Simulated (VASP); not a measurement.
Crystal: Si3N2.

```xyz
5
Lattice="3.5500 0.0000 0.0000 0.0000 3.5500 0.0000 0.0000 0.0000 5.0000" Properties=species:S:1:pos:R:3 pbc="T T T"
Si    1.7750    1.7750    0.0000
Si    1.7750    1.7750    2.5000
Si    0.0000    0.0000    2.5000
N     1.7750    0.0000    1.2500
N     0.0000    1.7750    3.7500
```

This cell differs from its parent crystal: atoms taken out.

```yaml
Program: VASP 6.6.1
Task: relaxation of cell and atoms
Functional: PBE
Potentials_or_basis: VASP PAW PBE potentials, release 64 (Si, N)
Cutoff: 600 eV
k_mesh: 5 × 5 × 3
Occupations: gaussian, width 0.2 eV
Spin: no spin polarisation
```

At the start: pressure 7.9 GPa; volume 12.60 Å³/atom.

**Question.** How do energy, volume and symmetry change on relaxing?

**Answer.** Over 23 steps the energy falls by 845.4 meV/atom and the volume is 12.03 Å³/atom (-4.6 %); space group P-4m2 (No. 115, to 0.1 Å) before and after.

Step by step:
```csv
step,energy change (eV),largest force (eV/Å),pressure (GPa),volume (Å³)
1,0.0000,1.5061,7.89,63.01
2,-0.3614,1.4292,-1.84,68.82
3,-0.3877,1.3072,-4.43,70.73
4,-0.7141,1.6404,-6.42,69.69
5,-1.6967,1.2082,-10.55,66.60
6,-1.2766,0.1985,3.51,60.49
7,-1.7074,0.1455,-4.98,63.21
8,-1.8289,0.4411,-8.69,64.90
9,-1.9402,0.2355,-7.91,64.17
10,-2.1529,0.2529,-4.24,62.07
11,-2.1745,0.6965,9.13,57.98
12,-2.2408,0.3884,0.82,60.19
13,-2.3632,0.4447,0.33,60.36
14,-2.6800,0.7094,-0.51,60.83
15,-3.1406,1.2129,-0.44,61.54
16,-3.5962,2.2353,4.98,62.11
17,-3.8573,1.5755,-2.24,64.30
18,-3.9312,1.0419,-6.41,65.80
19,-3.9355,0.8882,-7.42,66.20
20,-4.0958,0.4872,-5.61,64.26
21,-4.1577,0.0624,-3.22,62.39
22,-4.2171,0.0142,-0.93,60.93
23,-4.2271,0.0421,0.47,60.14
```

Final structure:
```cif
data_structure
_symmetry_space_group_name_H-M 'P 1'
_symmetry_Int_Tables_number 1
_cell_length_a 3.1954
_cell_length_b 3.1954
_cell_length_c 5.8899
_cell_angle_alpha 90.000
_cell_angle_beta 90.000
_cell_angle_gamma 90.000
_cell_volume 60.14
loop_
_atom_site_label
_atom_site_type_symbol
_atom_site_fract_x
_atom_site_fract_y
_atom_site_fract_z
_atom_site_occupancy
Si1 Si 0.50000 0.50000 0.00000 1
Si2 Si 0.50000 0.50000 0.50000 1
Si3 Si 0.00000 0.00000 0.50000 1
N1 N 0.50000 0.00000 0.14909 1
N2 N 0.00000 0.50000 0.85091 1
```

Caveat: the k points lie up to 0.39 Å⁻¹ apart in the final cell, too coarse for converged energies and pressures of a metal; the cell differs from its parent crystal (atoms taken out); a cell axis changed by over 15 % at a fixed basis, so the end point is rough; the relaxation stopped at a loose force limit of 0.08 eV/Å, so its end isn't a converged minimum.

Cost: the PBE cell relaxation behind this (5 atoms in its input) needed 3 min (wall time) on one MPI rank of Intel Xeon (Emerald Rapids). The command was `mpirun -np 1 vasp_std > vasp.out`. The host was shared with other jobs, which can slow a run.
